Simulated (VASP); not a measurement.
# Ca2MgAs3 (P-4m2) in VASP: relaxation of cell and atoms with PBE

Aim: the relaxation of cell and atoms of Ca2MgAs3 with PBE.

All numbers are computed with VASP 6.6.1; they aren't measurements. Logs are shortened: lines on timing, memory, paths and dates and some standing lists are left out, and cuts for length are marked.

### 1 The cell of the first run

It takes space group P-4m2 (No. 115, tetragonal). The conventional cell has a = 4.108 Å, b = 4.108 Å, c = 8.250 Å, α = 90.00°, β = 90.00°, γ = 90.00°. Within 4.2 Å of Ca (site symmetry 2mm) lie 7 As at 2.94 to 3.47 Å and 2 Mg at 3.47 Å and 8 Ca at 3.93 to 4.11 Å. Mg (site symmetry -4m2) has 8 As at 2.90 to 3.10 Å and 4 Ca at 3.47 Å within 3.8 Å. Within 3.9 Å of As (site symmetry 2mm) lie 5 Ca at 2.94 to 3.12 Å and 2 Mg at 3.10 Å and 2 As at 3.10 Å. Within 3.8 Å of As (site symmetry -4m2) lie 4 Mg at 2.90 Å and 4 As at 3.10 Å and 4 Ca at 3.47 Å.

The cell was generated, and may not be a known phase.

### 2 Relaxation of cell and atoms, PBE

File INCAR:

```
SYSTEM = Ca2MgAs3
ALGO = Normal
EDIFF = 1E-7
EDIFFG = -0.01
ENCUT = 600
GGA = PE
IBRION = 2
ISIF = 3
ISMEAR = 0
LASPH = .TRUE.
LCHARG = .FALSE.
LREAL = .FALSE.
LWAVE = .FALSE.
NELM = 60
NSW = 100
PREC = Accurate
SIGMA = 0.1
```

File KPOINTS:

```
k-points
0
G
  10 10 6
  0 0 0
```

File POSCAR:

```
Ca2MgAs3
1.0
    4.1075431552      0.0000000000      0.0000000000
    0.0000000000      4.1075431552      0.0000000000
    0.0000000000      0.0000000000      8.2499946982
Ca Mg As
2 1 3
Direct
    0.5000000000      0.0000000000      0.6602794231
    0.0000000000      0.5000000000      0.3397205769
    0.5000000000      0.5000000000      0.0000000000
    0.5000000000      0.0000000000      0.2821575872
    0.0000000000      0.5000000000      0.7178424128
    0.0000000000      0.0000000000      0.0000000000
```

Potentials or basis: VASP PAW PBE potentials, release 64 (Ca_sv, Mg, As).

Launch:

```console
$ cat potpaw_PBE.64/Ca_sv/POTCAR potpaw_PBE.64/Mg/POTCAR potpaw_PBE.64/As/POTCAR > POTCAR
$ mpirun -np 1 vasp_std > vasp.out
```

OUTCAR:

```text
SYSTEM = Ca2MgAs3
   EDIFF = 1E-7
   EDIFFG = -0.01
   ENCUT = 600
   GGA = PE
   IBRION = 2
   ISIF = 3
   ISMEAR = 0
   LASPH = .TRUE.
   LREAL = .FALSE.
   NELM = 60
   NSW = 100
   PREC = Accurate

 ion  position               nearest neighbor table
   1  0.500  0.000  0.660-   5 2.94   5 2.94   5 2.94   5 2.94
   2  0.000  0.500  0.340-   4 2.94   4 2.94   4 2.94   4 2.94
   3  0.500  0.500  0.000-   6 2.90   6 2.90   6 2.90   6 2.90   5 3.10   5 3.10   4 3.10   4 3.10

   4  0.500  0.000  0.282-   2 2.94   2 2.94   2 2.94   2 2.94   3 3.10   3 3.10
   5  0.000  0.500  0.718-   1 2.94   1 2.94   1 2.94   1 2.94   3 3.10   3 3.10
   6  0.000  0.000  0.000-   3 2.90   3 2.90   3 2.90   3 2.90

  LATTYP: Found a simple tetragonal cell.
 ALAT       =     4.1075431552
 C/A-ratio  =     2.0084986052

  Lattice vectors:

 A1 = (   4.1075431552,   0.0000000000,   0.0000000000)
 A2 = (   0.0000000000,   4.1075431552,   0.0000000000)
 A3 = (   0.0000000000,   0.0000000000,   8.2499946982)

Analysis of symmetry for initial positions (statically):
=====================================================================
 Subroutine PRICEL returns:
 Original cell was already a primitive cell.

 Routine SETGRP: Setting up the symmetry group for a
 simple tetragonal supercell.

 Subroutine GETGRP returns: Found  8 space group operations
 (whereof  8 operations were pure point group operations)
 out of a pool of 16 trial point group operations.

The static configuration has the point symmetry D_2d.

Analysis of symmetry for dynamics (positions and initial velocities):
=====================================================================
 Subroutine PRICEL returns:
 Original cell was already a primitive cell.

 Routine SETGRP: Setting up the symmetry group for a
 simple tetragonal supercell.

 Subroutine GETGRP returns: Found  8 space group operations
 (whereof  8 operations were pure point group operations)
 out of a pool of 16 trial point group operations.

The dynamic configuration has the point symmetry D_2d.

 Subroutine INISYM returns: Found  8 space group operations
 (whereof  8 operations are pure point group operations),
 and found     1 'primitive' translations

----------------------------------------------------------------------------------------

                                     Primitive cell

  volume of cell :     139.1932

  direct lattice vectors                    reciprocal lattice vectors
     4.107543155  0.000000000  0.000000000     0.243454533  0.000000000  0.000000000
     0.000000000  4.107543155  0.000000000     0.000000000  0.243454533  0.000000000
     0.000000000  0.000000000  8.249994698     0.000000000  0.000000000  0.121212199

  length of vectors
     4.107543155  4.107543155  8.249994698     0.243454533  0.243454533  0.121212199

  position of ions in fractional coordinates (direct lattice)
     0.500000000  0.000000000  0.660279423
     0.000000000  0.500000000  0.339720577
     0.500000000  0.500000000  0.000000000
     0.500000000  0.000000000  0.282157587
     0.000000000  0.500000000  0.717842413
     0.000000000  0.000000000  0.000000000

  ion indices of the primitive-cell ions
   primitive index   ion index
                 1           1
                 2           2
                 3           3
                 4           4
                 5           5
                 6           6

----------------------------------------------------------------------------------------

 KPOINTS: k-points

Automatic generation of k-mesh.
 Grid dimensions read from file:
 generate k-points for:   10   10    6

 Generating k-lattice:

  Cartesian coordinates                     Fractional coordinates (reciprocal lattice)
     0.024345453  0.000000000  0.000000000     0.100000000  0.000000000  0.000000000
     0.000000000  0.024345453  0.000000000     0.000000000  0.100000000  0.000000000
     0.000000000  0.000000000  0.020202033     0.000000000  0.000000000  0.166666667

  Length of vectors
     0.024345453  0.024345453  0.020202033

  Shift w.r.t. Gamma in fractional coordinates (k-lattice)
     0.000000000  0.000000000  0.000000000

 Subroutine IBZKPT returns following result:
 ===========================================

 Found     84 irreducible k-points:

 Following reciprocal coordinates:
            Coordinates               Weight
  0.000000  0.000000  0.000000      1.000000
  0.100000  0.000000  0.000000      4.000000
  0.200000  0.000000  0.000000      4.000000
  0.300000  0.000000  0.000000      4.000000
  0.400000  0.000000  0.000000      4.000000
  0.500000  0.000000  0.000000      2.000000
[... 16 lines left out ...]
  0.100000  0.000000  0.166667      8.000000
  0.200000  0.000000  0.166667      8.000000
 [... further k-points ...]
   k-points           NKPTS =     84   k-points in BZ     NKDIM =     84   number of bands    NBANDS=     22
   number of dos      NEDOS =    301   number of ions     NIONS =      6
   total plane-waves  NPLWV =  90720
   dimension x,y,z NGX =    36 NGY =   36 NGZ =   70
   dimension x,y,z NGXF=    72 NGYF=   72 NGZF=  140
   ions per type =               2   1   3
   NGX,Y,Z   is equivalent  to a cutoff of  14.57, 14.57, 14.11 a.u.
   NGXF,Y,Z  is equivalent  to a cutoff of  29.14, 29.14, 28.21 a.u.
 SYSTEM =  Ca2MgAs3
   PREC   = accura    normal or accurate (medium, high low for compatibility)
   ISTART =      0    job   : 0-new  1-cont  2-samecut
   ICHARG =      2    charge: 1-file 2-atom 10-const
   ISPIN  =      1    spin polarized calculation?
   LNONCOLLINEAR =      F non collinear calculations
   LSORBIT =      F    spin-orbit coupling
   LASPH  =      T    aspherical Exc in radial PAW
   ENCUT  =  600.0 eV  44.10 Ry    6.64 a.u.   8.20  8.20 16.48*2*pi/ulx,y,z
   NELM   =     60;   NELMIN=  2; NELMDL= -5     # of ELM steps
   EDIFF  = 0.1E-06   stopping-criterion for ELM
   LREAL  =      F    real-space projection
   EDIFFG = -.1E-01   stopping-criterion for IOM
   NSW    =    100    number of steps for IOM
   IBRION =      2    ionic relax: 0-MD 1-quasi-New 2-CG
   NFREE  =      1    steps in history (QN), initial steepest desc. (CG)
   ISIF   =      3    stress and relaxation
   ISYM   =      2    0-nonsym 1-usesym 2-fastsym
   POTIM  = 0.5000    time-step for ionic-motion
   TEBEG  =    0.0;   TEEND  =   0.0 temperature during run
   PSTRESS=    0.0 pullay stress
   NELECT =      37.0000    total number of electrons
   NUPDOWN=      -1.0000    fix difference up-down
   EMIN   =  10.00;   EMAX   =-10.00  energy-range for DOS
   EFERMI =   0.00;   METHOD = LEGACY
   ISMEAR =     0;   SIGMA  =   0.10  broadening in eV -4-tet -1-fermi 0-gaus
   EFERMI_NEDOS =   21; number of points for ismear=-14 and -15
   IALGO  =     38    algorithm
   IMIX   =      4    mixing-type and parameters
     AMIX     =   0.40;   BMIX     =  1.00
     AMIX_MAG =   1.60;   BMIX_MAG =  1.00
  volume/ion in A,a.u.               =      23.20       156.55
  Fermi-wavevector in a.u.,A,eV,Ry     =   1.052615  1.989153 15.075224  1.107998
  Thomas-Fermi vector in A             =   2.187704
   LORBIT       =      0    0 simple, 1 ext, 2 COOP (PROOUT), +10 PAW based schemes
   GGA     = PE    functional components
   LHFCALC =     F    Hartree Fock is set to
   AEXX    =    0.0000 exact exchange contribution
   IVDW    =     0    specifies the selected vdW correction
   LEPSILON=     F    determine dielectric tensor
   LRPA    =     F    only Hartree local field effects (RPA)
 conjugate gradient relaxation of ions
 non-spin polarized calculation
 Gauss-broadening in eV      SIGMA  =   0.10
  energy-cutoff  :      600.00
  volume of cell :      139.19
 maximum number of plane-waves:      4685
 NGX is ok and might be reduce to    36

--------------------------------------- Ionic step        1  -------------------------------------------

 number of electron      37.0000000 magnetization

 Free energy of the ion-electron system (eV)
  ---------------------------------------------------
  ext. energy  EPLUGINS =         0.00000000
  ---------------------------------------------------
  free energy    TOTEN  =       -23.36778153 eV

  energy without entropy =      -23.35629270  energy(sigma->0) =      -23.36203711

------------------------ aborting loop because EDIFF is reached ----------------------------------------

  FORCE on cell =-STRESS in cart. coord.  units (eV):
  Direction    XX          YY          ZZ          XY          YZ          ZX
  --------------------------------------------------------------------------------------
  -------------------------------------------------------------------------------------
  Total       -0.1122617     -0.1122617      0.6821700      0.0000000      0.0000000      0.0000000
  in kB       -1.2921838     -1.2921838      7.8520899      0.0000000      0.0000000      0.0000000
  external PRESSURE =       1.7559074 kB  Pullay stress =       0.0000000 kB

 VOLUME and BASIS-vectors are now :
 -----------------------------------------------------------------------------
  energy-cutoff  :      600.00
  volume of cell :      139.19
      direct lattice vectors                 reciprocal lattice vectors
     4.107543155  0.000000000  0.000000000     0.243454533  0.000000000  0.000000000
     0.000000000  4.107543155  0.000000000     0.000000000  0.243454533  0.000000000
     0.000000000  0.000000000  8.249994698     0.000000000  0.000000000  0.121212199
[... 201 lines left out ...]
 POSITION                                       TOTAL-FORCE (eV/Angst)
 -----------------------------------------------------------------------------------
      2.04877      0.00000      5.49293         0.000000      0.000000     -0.006414
     -0.00000      2.04877      2.83493        -0.000000      0.000000      0.006414
      2.04877      2.04877      8.32786         0.000000      0.000000      0.000000
      2.04877      0.00000      2.36300        -0.000000     -0.000000      0.010285
     -0.00000      2.04877      5.96486         0.000000     -0.000000     -0.010285
     -0.00000      0.00000      8.32786         0.000000      0.000000      0.000000
 -----------------------------------------------------------------------------------
    total drift:                                0.000000     -0.000000      0.000000

  FREE ENERGIE OF THE ION-ELECTRON SYSTEM (eV)
  ---------------------------------------------------
  free  energy   TOTEN  =       -23.3726571935 eV

  energy  without entropy=      -23.3613691384  energy(sigma->0) =      -23.36701317

--------------------------------------- Ionic step        7  -------------------------------------------

 number of electron      37.0000001 magnetization

 Free energy of the ion-electron system (eV)
  ---------------------------------------------------
  ext. energy  EPLUGINS =         0.00000000
  ---------------------------------------------------
  free energy    TOTEN  =       -23.37269492 eV

  energy without entropy =      -23.36136303  energy(sigma->0) =      -23.36702898

 E-fermi :   3.8557     XC(G=0):  -9.4832

 val. band max:        3.8507496079   @ k =   0.3000   0.1000   0.1667
 cond. band min:       3.8691998656   @ k =   0.4000   0.4000   0.5000
 fundamental gap:      0.0184502577
 Fermi energy:         3.8557199701

 k-point     1 :       0.0000    0.0000    0.0000
  band No.  band energies     occupation
      1     -36.5488      2.00000
      2     -36.5390      2.00000
      3     -17.6683      2.00000
      4     -17.6076      2.00000
      5     -17.5822      2.00000
      6     -17.5822      2.00000
[... 14 lines left out ...]
     21       4.6022      0.00000
     22       5.7131      0.00000
[... 552 lines left out ...]
  band No.  band energies     occupation
      1     -36.5468      2.00000
      2     -36.5389      2.00000
      3     -17.6641      2.00000
      4     -17.6320      2.00000
      5     -17.5844      2.00000
      6     -17.5756      2.00000
[... 14 lines left out ...]
     21       5.4883      0.00000
     22       6.5328      0.00000

 [... further k-points ...]

------------------------ aborting loop because EDIFF is reached ----------------------------------------

  FORCE on cell =-STRESS in cart. coord.  units (eV):
  Direction    XX          YY          ZZ          XY          YZ          ZX
  --------------------------------------------------------------------------------------
  -------------------------------------------------------------------------------------
  Total       -0.0176201     -0.0176201      0.0112167      0.0000000      0.0000000      0.0000000
  in kB       -0.2018289     -0.2018289      0.1284819      0.0000000      0.0000000      0.0000000
  external PRESSURE =      -0.0917253 kB  Pullay stress =       0.0000000 kB

 VOLUME and BASIS-vectors are now :
 -----------------------------------------------------------------------------
  energy-cutoff  :      600.00
  volume of cell :      139.87
      direct lattice vectors                 reciprocal lattice vectors
     4.099535147  0.000000000  0.000000000     0.243930096  0.000000000  0.000000000
     0.000000000  4.099535147  0.000000000     0.000000000  0.243930096  0.000000000
    -0.000000000  0.000000000  8.322741102    -0.000000000  0.000000000  0.120152722

 POSITION                                       TOTAL-FORCE (eV/Angst)
 -----------------------------------------------------------------------------------
      2.04977      0.00000      5.48766        -0.000000     -0.000000      0.003725
     -0.00000      2.04977      2.83508         0.000000     -0.000000     -0.003725
      2.04977      2.04977      0.00000        -0.000000      0.000000      0.000000
      2.04977      0.00000      2.36439         0.000000     -0.000000     -0.000631
      4.09954      2.04977      5.95835        -0.000000      0.000000      0.000631
      4.09954      0.00000      0.00000        -0.000000     -0.000000      0.000000
 -----------------------------------------------------------------------------------
    total drift:                                0.000000      0.000000      0.000000

  FREE ENERGIE OF THE ION-ELECTRON SYSTEM (eV)
  ---------------------------------------------------
  free  energy   TOTEN  =       -23.3726949220 eV

  energy  without entropy=      -23.3613630294  energy(sigma->0) =      -23.36702898

 reached required accuracy - stopping structural energy minimisation
```

Run time: 61 min. Hardware: 1 thread of Intel Xeon 8259CL, shared host; peak memory 0.53 GiB.

What came out:

* Free energy: -23.3727 eV
* Relaxed volume: 23.31 Å³/atom
* Relaxed cell: a = 4.100 Å, b = 4.100 Å, c = 8.323 Å, α = 90.00°, β = 90.00°, γ = 90.00°
* Space group after relaxing (to 0.1 Å): P-4m2 (No. 115)
* Energy gained by relaxing: 0.8 meV/atom
* Ionic steps: 7
* Pressure after relaxing: 0.0 GPa
* Largest force after relaxing: 0.004 eV/Å
* Band gap on the k mesh: zero (an odd number of electrons rules out a gap without spin polarisation)

Forces in eV/Å, atoms in the order of the input:
```
Ca   0.000  0.000  0.004
Ca   0.000  0.000 -0.004
Mg   0.000  0.000  0.000
As   0.000  0.000 -0.001
As   0.000  0.000  0.001
As   0.000  0.000  0.000
```

The path:
| step | energy change (eV) | largest force (eV/Å) | pressure (GPa) | volume (Å³) |
| --- | --- | --- | --- | --- |
| 1 | 0.0000 | 0.0904 | 0.18 | 139.19 |
| 2 | -0.0035 | 0.0589 | 0.03 | 139.70 |
| 3 | -0.0045 | 0.0308 | -0.09 | 140.17 |
| 4 | -0.0047 | 0.0212 | 0.01 | 139.88 |
| 5 | -0.0047 | 0.0180 | 0.04 | 139.79 |
| 6 | -0.0049 | 0.0103 | 0.02 | 139.82 |
| 7 | -0.0049 | 0.0037 | -0.01 | 139.87 |

Final structure:
```
Ca Mg As
1.0
     4.09954    0.00000    0.00000
     0.00000    4.09954    0.00000
     0.00000    0.00000    8.32274
Ca Mg As
2 1 3
Cartesian
  2.0498 0.0000 5.4877
  0.0000 2.0498 2.8351
  2.0498 2.0498 0.0000
  2.0498 0.0000 2.3644
  4.0995 2.0498 5.9584
  4.0995 0.0000 0.0000
```

Caveat: an odd number of electrons without spin polarisation forces a metal; a magnetic or distorted state may lie lower.
